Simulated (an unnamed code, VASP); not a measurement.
## Two plane-wave programs on P3Pt2

```xyz
10
Lattice="-3.9977 0.0000 3.7360 3.9977 0.0000 3.7360 0.0000 6.0659 3.7360" Properties=species:S:1:pos:R:3 pbc="T T T"
Pt   -1.7430    0.0000    3.7360
Pt    1.7430    0.0000    3.7360
Pt   -1.9988    3.0330    5.6040
Pt    1.9988    3.0330    5.6040
P     0.0000    0.8917    1.5452
P     0.0000    5.1742    5.2812
P     0.0000    5.1742    9.6628
P     0.0000    0.8917    5.9268
P     0.0000    1.7967    7.4720
P     0.0000    4.2692    3.7360
```

Alike in both runs: task single point; functional PBE; k mesh 4 × 4 × 4; occupations methfessel-paxton of order 1, width 0.2623 eV; no spin polarisation; Hubbard terms Pt d U = 8.0 eV.

|  | VASP | unnamed code |
| --- | --- | --- |
| version | VASP 6.6.1 | unnamed code |
| potentials or method | VASP PAW PBE potentials, release 64 (Pt_sv_GW, P) | PAW plane waves |
| plane-wave cutoff (eV) | 570 | 420 |
| valence electrons in the cell | 102 | 102 |

The unnamed code gave:

| Quantity | Value |
| --- | --- |
| gap on the k mesh at the Fermi level (eV) | none |
| pressure (GPa) | 31.6 |
| traceless stress, the component that is largest in VASP (GPa) | -35.90 |
| rms of the force components (eV/Å) | 5.647 |

Q: What did VASP give for the same quantities?

A: gap on the k mesh at the Fermi level (eV): none; pressure (GPa): 26.9; traceless stress, the component that is largest in VASP (GPa): -37.65; rms of the force components (eV/Å): 5.650.

The programs project onto different local orbitals, so the same U acts differently, and such runs can settle in different states. Atom by atom the forces differ by 0.122 eV/Å (rms over components). A gap of «none» marks a metal or a gap that the smearing closes. The unnamed code's warnings: filled band counts differ across k points.

Neither program's run includes spin-orbit coupling.

Cost of the runs:

|  | VASP | unnamed code |
| --- | --- | --- |
| wall time | not given | 37 s |
| run on | 1 core | 1 thread |
| processor | AMD EPYC 7R43 (Zen 3) | Arm Neoverse N1 |
| launch command | `mpirun -np 1 vasp_std > vasp.out` | `dft run input.yaml --threads 1 --pin off --max-ram 2560MiB --backend cpu --events-out ev --progress --plain --runs-dir out` |

Each run was timed once on a host shared with other jobs, which can slow it. A run may also have computed things that aren't shown. The unnamed code was a development build. These times show the scale of the cost.
